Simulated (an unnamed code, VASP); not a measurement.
AlNi: VASP beside the unnamed code

```
CELL_PARAMETERS angstrom
2.86000 0.00000 0.00000
0.00000 4.04465 0.00000
0.00000 0.00000 20.06700
ATOMIC_POSITIONS crystal
Ni 0.00000 0.00000 0.35072
Ni 0.00000 0.50000 0.45048
Ni 0.00000 0.00000 0.54952
Ni 0.00000 0.50000 0.64928
Al 0.50000 0.50000 0.34118
Al 0.50000 0.00000 0.44768
Al 0.50000 0.50000 0.55232
Al 0.50000 0.00000 0.65882
```

Alike in both runs: functional PBE; k mesh 14 × 10 × 1; occupations methfessel-paxton of order 1, width 0.1 eV; no spin polarisation.

The unnamed code relaxed the structure, and its values are those at the end. VASP's run is a single point on that final structure, the one shown.

|  | VASP | unnamed code |
| --- | --- | --- |
| version | VASP 6.6.1 | unnamed code |
| potentials or method | VASP PAW PBE potentials, release 64 (Ni, Al) | scalar-relativistic, plane waves, PAW |
| plane-wave cutoff (eV) | 520 | 420 |
| valence electrons in the cell | 52 | 84 |

|  | VASP | unnamed code | unnamed code less VASP |
| --- | --- | --- | --- |
| gap on the k mesh at the Fermi level (eV) | none | none | - |
| rms of the force components (eV/Å) | 0.006 | 0.002 | -0.0032 |

A gap of «none» marks a metal or a gap that the smearing closes. The functional is the same, so the differences come from potentials, cutoffs and numerics. VASP's potentials hold 52 valence electrons a cell and the unnamed code's 84, so a difference there can come from the potentials and not from the codes. The unnamed code's warnings: xc potential rough in thin density.

Run times:

|  | VASP | unnamed code |
| --- | --- | --- |
| wall time | not given | 78 s |
| run on | 1 core | 4 threads |
| processor | virtual AMD Turin | AMD EPYC 7R43 (Zen 3) |
| launch command | `mpirun -np 1 vasp_std > vasp.out` | `dft run input.yaml --threads 4 --pin off --max-ram 10240MiB --backend cpu --events-out ev --progress --plain --runs-dir out` |

Each time is that of a single run on a shared host, so it is rough. The unnamed code's time covers its whole relaxation, of 5 steps. The unnamed code was a development build. These times show the scale of the cost.
